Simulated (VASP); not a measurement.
# LaHg2 (P6/mmm) in VASP: a series of runs

Runs on LaHg2. Level: LDA. Tasks: electric field gradients.

Program: VASP 6.6.1. These are calculated values, not measurements. Logs are shortened: lines on timing, memory, paths and dates and some standing lists are left out, and cuts for length are marked.

### 1 The cell of the first run

The structure is hexagonal, space group P6/mmm (No. 191). Conventional cell: a = 4.941 Å, b = 4.941 Å, c = 3.628 Å, α = 90.00°, β = 90.00°, γ = 120.00°. La (site symmetry 6/mmm) has 12 Hg at 3.38 Å and 2 La at 3.63 Å within 4.4 Å. Within 3.8 Å of Hg (site symmetry -6m2) lie 5 Hg at 2.85 to 3.63 Å and 6 La at 3.38 Å.

### 2 Electric field gradients, LDA (25.57 Å³/atom)

Input file INCAR:

```
  ALGO = Normal
  EDIFF = 1E-8
  ENCUT = 520
  GGA = CA
  ISIF = 2
  ISMEAR = -1
  LASPH = T
  LCHARG = F
  LEFG = T
  LREAL = F
  LWAVE = F
  NBANDS = 24
  NELM = 100
  PREC = Accurate
  SIGMA = 0.08
```

Input file KPOINTS:

```
k-points
0
Gamma
  8 8 9
```

Input file POSCAR:

```
LaHg2
1.0
    4.9414162308      0.0000000000      0.0000000000
   -2.4707081154      4.2793919866      0.0000000000
    0.0000000000      0.0000000000      3.6278259960
La Hg
1 2
Direct
    0.0000000000      0.0000000000      0.0000000000
    0.3333333333      0.6666666667      0.5000000000
    0.6666666667      0.3333333333      0.5000000000
```

Potentials or basis: VASP PAW LDA potentials, release 64 (La, Hg).

Launch:

```
> cat potpaw_LDA.64/La/POTCAR potpaw_LDA.64/Hg/POTCAR > POTCAR
> mpirun -np 1 vasp_std > vasp.out
```

OUTCAR:

```text
EDIFF = 1E-8
   ENCUT = 520
   GGA = CA
   ISIF = 2
   ISMEAR = -1
   LASPH = T
   LREAL = F
   NELM = 100
   PREC = Accurate

 ion  position               nearest neighbor table
   1  0.000  0.000  0.000-   2 3.38   3 3.38   2 3.38   3 3.38   3 3.38   3 3.38   2 3.38   2 3.38
                             3 3.38   3 3.38   2 3.38   2 3.38
   2  0.333  0.667  0.500-   3 2.85   3 2.85   3 2.85   1 3.38   1 3.38   1 3.38   1 3.38   1 3.38
                             1 3.38
   3  0.667  0.333  0.500-   2 2.85   2 2.85   2 2.85   1 3.38   1 3.38   1 3.38   1 3.38   1 3.38
                             1 3.38

  LATTYP: Found a hexagonal cell.
 ALAT       =     4.9414162308
 C/A-ratio  =     0.7341672562

  Lattice vectors:

 A1 = (   4.9414162308,   0.0000000000,   0.0000000000)
 A2 = (  -2.4707081154,   4.2793919866,   0.0000000000)
 A3 = (   0.0000000000,   0.0000000000,   3.6278259960)

Analysis of symmetry for initial positions (statically):
=====================================================================
 Subroutine PRICEL returns:
 Original cell was already a primitive cell.

 Routine SETGRP: Setting up the symmetry group for a
 hexagonal supercell.

 Subroutine GETGRP returns: Found 24 space group operations
 (whereof 24 operations were pure point group operations)
 out of a pool of 24 trial point group operations.

The static configuration has the point symmetry D_6h.

Analysis of symmetry for dynamics (positions and initial velocities):
=====================================================================
 Subroutine PRICEL returns:
 Original cell was already a primitive cell.

 Routine SETGRP: Setting up the symmetry group for a
 hexagonal supercell.

 Subroutine GETGRP returns: Found 24 space group operations
 (whereof 24 operations were pure point group operations)
 out of a pool of 24 trial point group operations.

The dynamic configuration has the point symmetry D_6h.

 Subroutine INISYM returns: Found 24 space group operations
 (whereof 24 operations are pure point group operations),
 and found     1 'primitive' translations

----------------------------------------------------------------------------------------

                                     Primitive cell

  volume of cell :      76.7149

  direct lattice vectors                    reciprocal lattice vectors
     4.941416231  0.000000000  0.000000000     0.202371133  0.116839028  0.000000000
    -2.470708115  4.279391987  0.000000000     0.000000000  0.233678056  0.000000000
     0.000000000  0.000000000  3.627825996     0.000000000  0.000000000  0.275647179

  length of vectors
     4.941416231  4.941416231  3.627825996     0.233678056  0.233678056  0.275647179

  position of ions in fractional coordinates (direct lattice)
     0.000000000  0.000000000  0.000000000
     0.333333333  0.666666667  0.500000000
     0.666666667  0.333333333  0.500000000

  ion indices of the primitive-cell ions
   primitive index   ion index
                 1           1
                 2           2
                 3           3

----------------------------------------------------------------------------------------

 KPOINTS: k-points

Automatic generation of k-mesh.
 Grid dimensions read from file:
 generate k-points for:    8    8    9

 Generating k-lattice:

  Cartesian coordinates                     Fractional coordinates (reciprocal lattice)
     0.025296392  0.014604878  0.000000000     0.125000000 -0.000000000  0.000000000
     0.000000000  0.029209757  0.000000000     0.000000000  0.125000000  0.000000000
     0.000000000  0.000000000  0.030627464     0.000000000  0.000000000  0.111111111

  Length of vectors
     0.029209757  0.029209757  0.030627464

  Shift w.r.t. Gamma in fractional coordinates (k-lattice)
     0.000000000  0.000000000  0.000000000

 Subroutine IBZKPT returns following result:
 ===========================================

 Found     50 irreducible k-points:

 Following reciprocal coordinates:
            Coordinates               Weight
  0.000000  0.000000  0.000000      1.000000
  0.125000  0.000000  0.000000      6.000000
  0.250000  0.000000  0.000000      6.000000
  0.375000  0.000000  0.000000      6.000000
  0.500000  0.000000  0.000000      3.000000
  0.125000  0.125000  0.000000      6.000000
[... 16 lines left out ...]
  0.250000  0.000000  0.222222     12.000000
  0.375000  0.000000  0.222222     12.000000
 [... further k-points ...]
   k-points           NKPTS =     50   k-points in BZ     NKDIM =     50   number of bands    NBANDS=     24
   number of dos      NEDOS =    301   number of ions     NIONS =      3
   total plane-waves  NPLWV =  44800
   dimension x,y,z NGX =    40 NGY =   40 NGZ =   28
   dimension x,y,z NGXF=    80 NGYF=   80 NGZF=   56
   ions per type =               1   2
   NGX,Y,Z   is equivalent  to a cutoff of  13.46, 13.46, 12.83 a.u.
   NGXF,Y,Z  is equivalent  to a cutoff of  26.91, 26.91, 25.66 a.u.
 SYSTEM =  unknown system
   PREC   = accura    normal or accurate (medium, high low for compatibility)
   ISTART =      0    job   : 0-new  1-cont  2-samecut
   ICHARG =      2    charge: 1-file 2-atom 10-const
   ISPIN  =      1    spin polarized calculation?
   LNONCOLLINEAR =      F non collinear calculations
   LSORBIT =      F    spin-orbit coupling
   LASPH  =      T    aspherical Exc in radial PAW
   ENCUT  =  520.0 eV  38.22 Ry    6.18 a.u.   9.19  9.19  6.75*2*pi/ulx,y,z
   NELM   =    100;   NELMIN=  2; NELMDL= -5     # of ELM steps
   EDIFF  = 0.1E-07   stopping-criterion for ELM
   LREAL  =      F    real-space projection
   EDIFFG = 0.1E-06   stopping-criterion for IOM
   NSW    =      0    number of steps for IOM
   IBRION =     -1    ionic relax: 0-MD 1-quasi-New 2-CG
   NFREE  =      0    steps in history (QN), initial steepest desc. (CG)
   ISIF   =      2    stress and relaxation
   ISYM   =      2    0-nonsym 1-usesym 2-fastsym
   POTIM  = 0.5000    time-step for ionic-motion
   TEBEG  =    0.0;   TEEND  =   0.0 temperature during run
   PSTRESS=    0.0 pullay stress
   NELECT =      35.0000    total number of electrons
   NUPDOWN=      -1.0000    fix difference up-down
   EMIN   =  10.00;   EMAX   =-10.00  energy-range for DOS
   EFERMI =   0.00;   METHOD = LEGACY
   ISMEAR =    -1;   SIGMA  =   0.08  broadening in eV -4-tet -1-fermi 0-gaus
   EFERMI_NEDOS =   21; number of points for ismear=-14 and -15
   IALGO  =     38    algorithm
   IMIX   =      4    mixing-type and parameters
     AMIX     =   0.40;   BMIX     =  1.00
     AMIX_MAG =   1.60;   BMIX_MAG =  1.00
  volume/ion in A,a.u.               =      25.57       172.57
  Fermi-wavevector in a.u.,A,eV,Ry     =   1.260291  2.381605 21.610591  1.588334
  Thomas-Fermi vector in A             =   2.393808
   LORBIT       =      0    0 simple, 1 ext, 2 COOP (PROOUT), +10 PAW based schemes
   GGA     = CA    functional components
   LHFCALC =     F    Hartree Fock is set to
   AEXX    =    0.0000 exact exchange contribution
   IVDW    =     0    specifies the selected vdW correction
   LEPSILON=     F    determine dielectric tensor
   LRPA    =     F    only Hartree local field effects (RPA)
 non-spin polarized calculation
  energy-cutoff  :      520.00
  volume of cell :       76.71
 maximum number of plane-waves:      2107
 NGX is ok and might be reduce to    40

 number of electron      35.0000000 magnetization

 Free energy of the ion-electron system (eV)
  ---------------------------------------------------
  ext. energy  EPLUGINS =         0.00000000
  ---------------------------------------------------
  free energy    TOTEN  =        -9.36064733 eV

  energy without entropy =       -9.30769076  energy(sigma->0) =       -9.33416904

 E-fermi :   5.8875     XC(G=0): -11.0004

 val. band max:        5.8563117621   @ k =   0.1250   0.0000   0.3333
 cond. band min:       5.9075106868   @ k =   0.2500   0.1250   0.3333
 fundamental gap:      0.0511989247
 Fermi energy:         5.8874689753

 k-point     1 :       0.0000    0.0000    0.0000
  band No.  band energies     occupation
      1     -27.0263      2.00000
      2     -10.8010      2.00000
      3     -10.8010      2.00000
      4     -10.3288      2.00000
      5      -2.7883      2.00000
      6      -1.9364      2.00000
[... 16 lines left out ...]
     23       7.5775      0.00000
     24       7.6195      0.00000
[... 598 lines left out ...]
      2     -10.8480      2.00000
      3     -10.7829      2.00000
      4     -10.7615      2.00000
      5      -2.4647      2.00000
      6      -2.2529      2.00000
[... 16 lines left out ...]
     23       7.5243      0.00000
     24       7.5637      0.00000

 [... further k-points ...]
[... 5 lines left out ...]
  --------------------------------------------------------------------------------------
  -------------------------------------------------------------------------------------
  Total       -0.6583049     -0.6583049     -1.4459476      0.0000000      0.0000000      0.0000000
  in kB      -13.7485761    -13.7485761    -30.1983488      0.0000000      0.0000000      0.0000000
  external PRESSURE =     -19.2318336 kB  Pullay stress =       0.0000000 kB

 VOLUME and BASIS-vectors are now :
 -----------------------------------------------------------------------------
  energy-cutoff  :      520.00
  volume of cell :       76.71
      direct lattice vectors                 reciprocal lattice vectors
     4.941416231  0.000000000  0.000000000     0.202371133  0.116839028  0.000000000
    -2.470708115  4.279391987  0.000000000     0.000000000  0.233678056  0.000000000
     0.000000000  0.000000000  3.627825996     0.000000000  0.000000000  0.275647179

 POSITION                                       TOTAL-FORCE (eV/Angst)
 -----------------------------------------------------------------------------------
      0.00000      0.00000      0.00000         0.000000     -0.000000      0.000000
     -0.00000      2.85293      1.81391         0.000000      0.000000      0.000000
      2.47071      1.42646      1.81391        -0.000000     -0.000000     -0.000000
 -----------------------------------------------------------------------------------
    total drift:                                0.000000      0.000000      0.000000

  FREE ENERGIE OF THE ION-ELECTRON SYSTEM (eV)
  ---------------------------------------------------
  free  energy   TOTEN  =        -9.3606473305 eV

  energy  without entropy=       -9.3076907565  energy(sigma->0) =       -9.33416904

 Electric field gradients (V/A^2)
---------------------------------------------------------------------
 ion       V_xx      V_yy      V_zz      V_xy      V_xz      V_yz
---------------------------------------------------------------------
   1     -38.942   -38.942    77.884     0.000     0.000    -0.000
   2    -159.611  -159.611   319.221     0.000     0.000    -0.000
   3    -159.611  -159.611   319.221     0.000     0.000    -0.000
---------------------------------------------------------------------

 Electric field gradients after diagonalization (V/A^2)
 (convention: |V_zz| > |V_xx| > |V_yy|)
----------------------------------------------------------------------
 ion       V_xx      V_yy      V_zz     asymmetry (V_yy - V_xx)/ V_zz
----------------------------------------------------------------------
   1     -38.943   -38.942    77.884       0.000
   2    -159.611  -159.610   319.221       0.000
   3    -159.611  -159.610   319.221       0.000
----------------------------------------------------------------------

           NMR quadrupolar parameters

 Cq : quadrupolar parameter    Cq=e*Q*V_zz/h
 eta: asymmetry parameters     (V_yy - V_xx)/ V_zz
 Q  : nuclear electric quadrupole moment in mb (millibarn)
----------------------------------------------------------------------
 ion       Cq(MHz)       eta       Q (mb)
----------------------------------------------------------------------
   1       0.188       0.000       1.000
   2       0.772       0.000       1.000
   3       0.772       0.000       1.000
----------------------------------------------------------------------
```

Wall time 46 s (1 thread of Intel Xeon 6975P-C (Granite Rapids), shared host); peak memory 0.24 GiB.

What came out:

| Item | Value |
| --- | --- |
| Free energy | -9.3606 eV |
| Pressure | -1.9 GPa |
| Band gap on the k mesh | zero (an odd number of electrons rules out a gap without spin polarisation) |
| Largest electric field gradient by atom | La +77.9; Hg +319.2 V/Å² |

Levels at points of the mesh, in eV from the Fermi level:
| k point | band 13 | band 14 | band 15 | band 16 | band 17 | band 18 | band 19 | band 20 | band 21 | band 22 |
| --- | --- | --- | --- | --- | --- | --- | --- | --- | --- | --- |
| (0.00, 0.00, 0.00) | -7.20 | -6.85 | -6.85 | -1.05 | -1.05 | -0.44 | -0.21 | 1.41 | 1.41 | 1.57 |
| (0.50, 0.00, 0.00) | -6.71 | -6.62 | -5.38 | -5.14 | -0.42 | -0.10 | 1.41 | 1.47 | 1.60 | 1.61 |

Electric field gradients, principal values (V/Å²):
```tsv
atom	least	middle	greatest (by size)
1 La	-38.942	-38.943	77.884
2 Hg	-159.610	-159.611	319.221
3 Hg	-159.610	-159.611	319.221
```

Caveat: without QUAD_EFG the Cq values of the log hold for a quadrupole moment of 1 mb, not for the nuclei; spin-orbit coupling is left out, which moves the levels of the heavy elements.

### 3 Electric field gradients, LDA (25.57 Å³/atom)

Input file INCAR:

```
SYSTEM = LaHg2
ALGO = Normal ; EDIFF = 1E-8
ENCUT = 520 ; ISIF = 2
ISMEAR = -1 ; LASPH = .TRUE.
LCHARG = .FALSE. ; LEFG = .TRUE.
LREAL = .FALSE. ; LWAVE = .FALSE.
NBANDS = 24 ; NELM = 100
PREC = Accurate ; SIGMA = 0.08
```

Input file KPOINTS:

```
k-points
0
G
  8 8 9
  0 0 0
```

POSCAR is that of step 2.

Potentials or basis: VASP PAW LDA potentials, release 64 (La, Hg).

Launch:

```
> cat potpaw_LDA.64/La/POTCAR potpaw_LDA.64/Hg/POTCAR > POTCAR
> mpirun -np 1 vasp_std > vasp.out
```

OUTCAR:

```text
SYSTEM = LaHg2
   EDIFF = 1E-8
   ENCUT = 520
   ISIF = 2
   ISMEAR = -1
   LASPH = .TRUE.
   LREAL = .FALSE.
   NELM = 100
   PREC = Accurate

 ion  position               nearest neighbor table
   1  0.000  0.000  0.000-   2 3.38   3 3.38   2 3.38   3 3.38   3 3.38   3 3.38   2 3.38   2 3.38
                             3 3.38   3 3.38   2 3.38   2 3.38
   2  0.333  0.667  0.500-   3 2.85   3 2.85   3 2.85   1 3.38   1 3.38   1 3.38   1 3.38   1 3.38
                             1 3.38
   3  0.667  0.333  0.500-   2 2.85   2 2.85   2 2.85   1 3.38   1 3.38   1 3.38   1 3.38   1 3.38
                             1 3.38

  LATTYP: Found a hexagonal cell.
 ALAT       =     4.9414162308
[... 875 lines left out ...]
---------------------------------------------------------------------
 ion       V_xx      V_yy      V_zz      V_xy      V_xz      V_yz
---------------------------------------------------------------------
   1     -38.942   -38.942    77.884     0.000     0.000    -0.000
   2    -159.611  -159.611   319.221     0.000     0.000    -0.000
   3    -159.611  -159.611   319.221     0.000     0.000    -0.000
---------------------------------------------------------------------

 Electric field gradients after diagonalization (V/A^2)
 (convention: |V_zz| > |V_xx| > |V_yy|)
----------------------------------------------------------------------
 ion       V_xx      V_yy      V_zz     asymmetry (V_yy - V_xx)/ V_zz
----------------------------------------------------------------------
   1     -38.943   -38.942    77.884       0.000
   2    -159.611  -159.610   319.221       0.000
   3    -159.611  -159.610   319.221       0.000
----------------------------------------------------------------------

           NMR quadrupolar parameters

 Cq : quadrupolar parameter    Cq=e*Q*V_zz/h
 eta: asymmetry parameters     (V_yy - V_xx)/ V_zz
 Q  : nuclear electric quadrupole moment in mb (millibarn)
----------------------------------------------------------------------
 ion       Cq(MHz)       eta       Q (mb)
----------------------------------------------------------------------
   1       0.188       0.000       1.000
   2       0.772       0.000       1.000
   3       0.772       0.000       1.000
----------------------------------------------------------------------
```

OSZICAR:

```text
N       E                     dE             d eps       ncg     rms          rms(c)
DAV:   1     0.311322456903E+03    0.31132E+03   -0.14571E+04  2464   0.210E+03
DAV:   2     0.347025914870E+02   -0.27662E+03   -0.24263E+03  2824   0.339E+02
DAV:   3    -0.705486892805E+01   -0.41757E+02   -0.40349E+02  3304   0.139E+02
DAV:   4    -0.103689843273E+02   -0.33141E+01   -0.31048E+01  4144   0.324E+01
DAV:   5    -0.104786126152E+02   -0.10963E+00   -0.10936E+00  3088   0.596E+00    0.666E+00
DAV:   6    -0.943030035191E+01    0.10483E+01   -0.95952E+00  4120   0.237E+01    0.557E+00
DAV:   7    -0.938877009779E+01    0.41530E-01   -0.53606E-01  3600   0.767E+00    0.317E+00
DAV:   8    -0.936809337770E+01    0.20677E-01   -0.22237E-01  3528   0.299E+00    0.375E-01
DAV:   9    -0.936270869723E+01    0.53847E-02   -0.19229E-02  4064   0.103E+00    0.220E-01
DAV:  10    -0.936063596068E+01    0.20727E-02   -0.11678E-02  3528   0.685E-01    0.461E-02
DAV:  11    -0.936064648712E+01   -0.10526E-04   -0.46245E-04  3944   0.141E-01    0.229E-02
DAV:  12    -0.936065202263E+01   -0.55355E-05   -0.76206E-05  3936   0.588E-02    0.124E-02
DAV:  13    -0.936064730106E+01    0.47216E-05   -0.25085E-05  3512   0.365E-02    0.193E-03
DAV:  14    -0.936064733786E+01   -0.36798E-07   -0.14641E-06  3584   0.701E-03    0.764E-04
DAV:  15    -0.936064733142E+01    0.64369E-08   -0.16675E-07  3736   0.285E-03    0.210E-04
DAV:  16    -0.936064733045E+01    0.97089E-09   -0.52636E-09  2112   0.571E-04
   1 F= -.93606473E+01 E0= -.93341690E+01  d E =-.529566E-01
```

stdout:

```text
POSCAR found type information on POSCAR LaHg
 POSCAR found :  2 types and       3 ions
 scaLAPACK will be used
 LDA part: xc-table for (Slater(with rela. corr.)+CA(PZ))
 , standard interpolation
 POSCAR, INCAR and KPOINTS ok, starting setup
 FFT: planning ... GRIDC
 FFT: planning ... GRID_SOFT
 FFT: planning ... GRID
 WAVECAR not read
 entering main loop
ion   1

ion   2

ion   3
```

It took 47 s on 1 thread of Intel Xeon 6975P-C (Granite Rapids), shared host; peak memory 0.24 GiB.

Results:

```
Free energy                             : -9.3606 eV
Pressure                                : -1.9 GPa
Band gap on the k mesh                  : zero (an odd number of electrons rules out a gap without spin polarisation)
Largest electric field gradient by atom : La +77.9; Hg +319.2 V/Å²
```

Stress tensor (GPa, compression positive):
```
-1.37  0.00  0.00
 0.00 -1.37  0.00
 0.00  0.00 -3.02
```

Levels at points of the mesh, in eV from the Fermi level:
```tsv
k point	band 14	band 15	band 16	band 17	band 18	band 19	band 20	band 21
(0.00, 0.00, 0.00)	-6.85	-6.85	-1.05	-1.05	-0.44	-0.21	1.41	1.41
(0.50, 0.00, 0.00)	-6.62	-5.38	-5.14	-0.42	-0.10	1.41	1.47	1.60
```

Electric field gradients, principal values (V/Å²):
```
atom     least    middle  greatest (by size)
1 La   -38.942   -38.943              77.884
2 Hg  -159.610  -159.611             319.221
3 Hg  -159.610  -159.611             319.221
```

Caveat: without QUAD_EFG the Cq values of the log hold for a quadrupole moment of 1 mb, not for the nuclei; spin-orbit coupling is left out, which moves the levels of the heavy elements.

The gap in the log of VASP goes by the Fermi energy; the results here count the filled bands.